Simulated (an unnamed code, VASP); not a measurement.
**Tl in VASP and in the unnamed code**

```
CELL_PARAMETERS angstrom
1.76910 1.02139 8.18511
-1.76910 1.02139 8.18511
0.00000 -2.04278 8.18511
ATOMIC_POSITIONS crystal
Tl 0.77906 0.77906 0.77906
Tl 0.22094 0.22094 0.22094
Tl 0.00000 0.00000 0.00000
```

Alike in both runs: task single point; functional PBE; k mesh 9 × 9 × 9; occupations fermi-dirac, width 0.05 eV; no spin polarisation.

|  | VASP | unnamed code |
| --- | --- | --- |
| version | VASP 6.6.1 | unnamed code |
| potentials or method | VASP PAW PBE potentials, release 64 (Tl_d) | unnamed-code PAW |
| plane-wave cutoff (eV) | 520 | 420 |
| valence electrons in the cell | 39 | 39 |

```csv
,VASP,unnamed code,unnamed code less VASP
gap on the k mesh at the Fermi level (eV),none,none,-
pressure (GPa),1.9,1.9,+0.06
"traceless stress, the component that is largest in VASP (GPa)",0.38,0.38,0.000
rms of the force components (eV/Å),0.016,0.016,+0.0001
```

Atom by atom the forces differ by 0.000 eV/Å (rms over components). A gap of «none» marks a metal or a gap that the smearing closes.

Spin-orbit coupling is off throughout.

Time and hardware:

- unnamed code: 2 s of wall time on 2 threads of an Intel Xeon Platinum 8581C (Emerald Rapids), started by `dft run input.yaml --threads 2 --pin off --max-ram 5120MiB --backend cpu --events-out ev --progress --plain --runs-dir out`.

Each time is that of a single run on a host shared with other jobs, which can slow it. A run may also have computed things that aren't shown. The unnamed code was a development build.
